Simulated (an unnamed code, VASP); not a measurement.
KTi3: VASP beside the unnamed code

```xyz
4
Lattice="4.9006 0.0000 0.0000 0.0000 4.9006 0.0000 0.0000 0.0000 4.9006" Properties=species:S:1:pos:R:3 pbc="T T T"
K     2.4503    2.4503    2.4503
Ti    2.4503    0.0000    0.0000
Ti    0.0000    2.4503    0.0000
Ti    0.0000    0.0000    2.4503
```

Alike in both runs: task relaxation of cell and atoms; functional PBE; k mesh 4 × 4 × 4; occupations gaussian, width 0.1 eV; no spin polarisation.

|  | VASP | unnamed code |
| --- | --- | --- |
| version | VASP 6.6.1 | unnamed code |
| potentials or method | VASP PAW PBE potentials, release 64 (K_sv, Ti_sv), cutoff 600 eV | scalar-relativistic, plane waves, PAW |
| valence electrons in the cell | 45 | 45 |

|  | VASP | unnamed code | unnamed code less VASP |
| --- | --- | --- | --- |
| gap on the k mesh at the Fermi level, each at its own relaxed structure (eV) | none | none | - |
| relaxed volume (Å³/atom) | 21.34 | 21.25 | -0.089 |
| relaxed cell length with the largest relative difference (Å) | 4.403 | 4.397 | -0.0062 |

A gap of «none» marks a metal or a gap that the smearing closes.

Noted on VASP's run: the volume moved by over 15 %.

Run times:

|  | VASP | unnamed code |
| --- | --- | --- |
| wall time | not given | 12 s |
| run on | 1 core | 1 thread |
| processor | Intel Xeon Platinum 8375C (Ice Lake) | Intel Xeon Platinum 8259CL (Skylake/Cascade Lake) |
| launch command | `mpirun -np 1 vasp_std > vasp.out` | `dft run input.yaml --threads 1 --pin off --max-ram 2048MiB --backend cpu --events-out ev --progress --plain --runs-dir out` |

Each run was timed once on a host shared with other jobs, which can slow it. The unnamed code's time covers its whole relaxation, of 5 steps. The unnamed code was a development build.
